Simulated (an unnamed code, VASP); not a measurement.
**ZnSe: VASP beside the unnamed code**

File INCAR:

```
SYSTEM = ZnSe
  ALGO = Normal
  DIPOL = 0.5 0.5 0.500
  EDIFF = 1E-7
  EDIFFG = -0.01
  ENCUT = 450
  GGA = PE
  GGA_COMPAT = .FALSE.
  IBRION = 2
  IDIPOL = 3
  ISIF = 2
  ISMEAR = -1
  LASPH = .TRUE.
  LCHARG = .FALSE.
  LDIPOL = .TRUE.
  LREAL = .FALSE.
  LWAVE = .FALSE.
  NELM = 120
  NELMDL = -8
  NELMIN = 4
  NSW = 32
  PREC = Accurate
  SIGMA = 0.02
```

Contents of KPOINTS:

```
k-points
0
G
  6 5 1
  0 0 0
```

The input POSCAR:

```
ZnSe
1.0
    4.0536314784      0.0000000000      0.0000000000
    0.0000000000      5.7327006135      0.0000000000
    0.0000000000      0.0000000000     18.0268000000
Zn Se
2 2
Direct
    0.0000000000      0.8382787996      0.4821243092
    0.5000000000      0.3382806482      0.5178754392
    0.5000000000      0.6617203331      0.4338158128
    0.0000000000      0.1617202190      0.5661844388
```

Input for the unnamed code:

```yaml
crystal:
  lattice:
    - [4.0536314784, 0.0, 0.0]
    - [0.0, 5.7327006135, 0.0]
    - [0.0, 0.0, 18.0268]
  atoms:
    - { symbol: Zn, position: [0.0, 0.8382787996, 0.4821243092] }
    - { symbol: Se, position: [0.5, 0.6617203331, 0.4338158128] }
    - { symbol: Zn, position: [0.5, 0.3382806482, 0.5178754392] }
    - { symbol: Se, position: [0.0, 0.161720219, 0.5661844388] }
kpoints:
  mp_grid: { grid: [6, 5, 1] }
scf:
  occupations: { method: fermi_dirac, width: 0.02 }
hamiltonian:
  xc: pbe
  pseudopotentials: { kind: all_electron, lapw: { basis_error: 0.001 } }
output:
  forces: true
  stress: true
  eigenvalues: true
relax:
  f_tol: 0.01
  max_steps: 12
efield:
  axis: 3
  amplitude: 0
  dipole_correction: true
```

Alike in both runs: task relaxation of the atoms; functional PBE; k mesh 6 × 5 × 1; occupations fermi-dirac, width 0.02 eV; no spin polarisation.

|  | VASP | unnamed code |
| --- | --- | --- |
| version | VASP 6.6.1 | unnamed code |
| potentials or method | VASP PAW PBE potentials, release 64 (Zn, Se), cutoff 450 eV | all-electron LAPW, scalar-relativistic |

|  | VASP | unnamed code | unnamed code less VASP |
| --- | --- | --- | --- |
| gap on the k mesh at the Fermi level, each at its own relaxed structure (eV) | 2.39 | 2.40 | +0.011 |

The unnamed code ran all-electron here, and VASP with PAW potentials.

Cost of the runs:

|  | VASP | unnamed code |
| --- | --- | --- |
| wall time | not given | 211 s |
| run on | 1 core | 1 thread |
| processor | Intel Xeon 8259CL | Intel Xeon Platinum 8488C (Sapphire Rapids) |
| launch command | `mpirun -np 1 vasp_std > vasp.out` | `dft run input.yaml --threads 1 --pin off --max-ram 3584MiB --backend cpu --events-out ev --progress --plain --runs-dir out` |

Each time is that of a single run on a shared host, so it is rough. The unnamed code's time covers its whole relaxation, of 2 steps. The unnamed code was a development build. These times show the scale of the cost.
